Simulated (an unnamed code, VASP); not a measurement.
AgO in VASP and in the unnamed code

```
Ag O
1.0
     0.00000    2.34780    2.28760
     2.34780    0.00000    2.28760
     2.34780    2.34780    0.00000
Ag O
1 1
Direct
  0.00000 0.00000 0.00000
  0.75000 0.75000 0.75000
```

Change from the starting cell: strain -0.025 along x and y, -0.050 along z, atoms carried along.

Alike in both runs: task single point; functional PBEsol; k mesh 18 × 18 × 18; occupations gaussian, width 0.15 eV; no spin polarisation.

|  | VASP | unnamed code |
| --- | --- | --- |
| version | VASP 6.6.1 | unnamed code |
| potentials or method | VASP PAW PBE potentials, release 64 (Ag, O) | scalar-relativistic, plane waves, PAW |
| plane-wave cutoff (eV) | 520 | 420 |
| valence electrons in the cell | 17 | 25 |

The unnamed code gave:

| Quantity | Value |
| --- | --- |
| gap on the k mesh at the Fermi level (eV) | none |
| pressure (GPa) | 31.6 |
| traceless stress, the component that is largest in VASP (GPa) | -1.17 |

Q: Which values does VASP return?

A: gap on the k mesh at the Fermi level (eV): none; pressure (GPa): 31.3; traceless stress, the component that is largest in VASP (GPa): -1.17.

VASP's potentials were made for PBE, not for PBEsol. A gap of «none» marks a metal or a gap that the smearing closes. Both programs put the cell under a high pressure, so it lies far from rest at this level. The functional is the same, so the differences come from potentials, cutoffs and numerics. VASP's potentials hold 17 valence electrons a cell and the unnamed code's 25, so a difference there can come from the potentials and not from the codes.

Cost of the runs:

- unnamed code: 26 s of wall time on 1 thread of an Arm Neoverse V1, started by `dft run input.yaml --threads 1 --pin off --max-ram 2560MiB --backend cpu --events-out ev --progress --plain --runs-dir out`.

Each run was timed once on a host shared with other jobs, which can slow it. A run may also have computed things that aren't shown. The unnamed code was a development build.
